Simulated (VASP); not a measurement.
Input of a VASP 6.6.1 run:

File INCAR:

```
SYSTEM = Si2C
  PREC = Accurate
  ENCUT = 600
  EDIFF = 1E-6
  ISMEAR = 1
  SIGMA = 0.1
  LREAL = .False.
  LASPH = .True.
  NELM = 120
  ALGO = Normal
  ISIF = 2
  LWAVE = .False.
  LCHARG = .False.
  GGA = PE
  NBANDS = 13
  GGA_COMPAT = .False.
```

The input KPOINTS:

```
Automatic mesh
0
Gamma
  12 12 16
  0 0 0
```

POSCAR

```
Si2C
1.0
    4.1255158830      0.0000000000      0.0000000000
   -2.0627579415      3.5728015584      0.0000000000
    0.0000000000      0.0000000000      2.5637591202
Si C
2 1
Direct
    0.3333333333      0.6666666667      0.0000000000
    0.6666666667      0.3333333333      0.0000000000
    0.0000000000      0.0000000000      0.5000000000
```

Potentials or basis: VASP PAW PBE potentials, release 64 (Si, C).

The run is started by

```sh
$ cat potpaw_PBE.64/Si/POTCAR potpaw_PBE.64/C/POTCAR > POTCAR
$ mpirun -np 1 vasp_std > vasp.out
```

Q: Estimate the pressure.

A: -0.1 GPa.

Q: What does it give for the band gap on the k mesh?

A: Zero (bands 6 and 7 overlap by 5.30 eV).

Stress tensor (GPa, compression positive):
```
-0.04  0.00  0.00
 0.00 -0.04  0.00
 0.00  0.00 -0.16
```

Cost: the PBE single point behind this (3 atoms in its input) took 58 s of wall time on one MPI rank of Intel Xeon 8481C. The host was shared, so the time is rough.
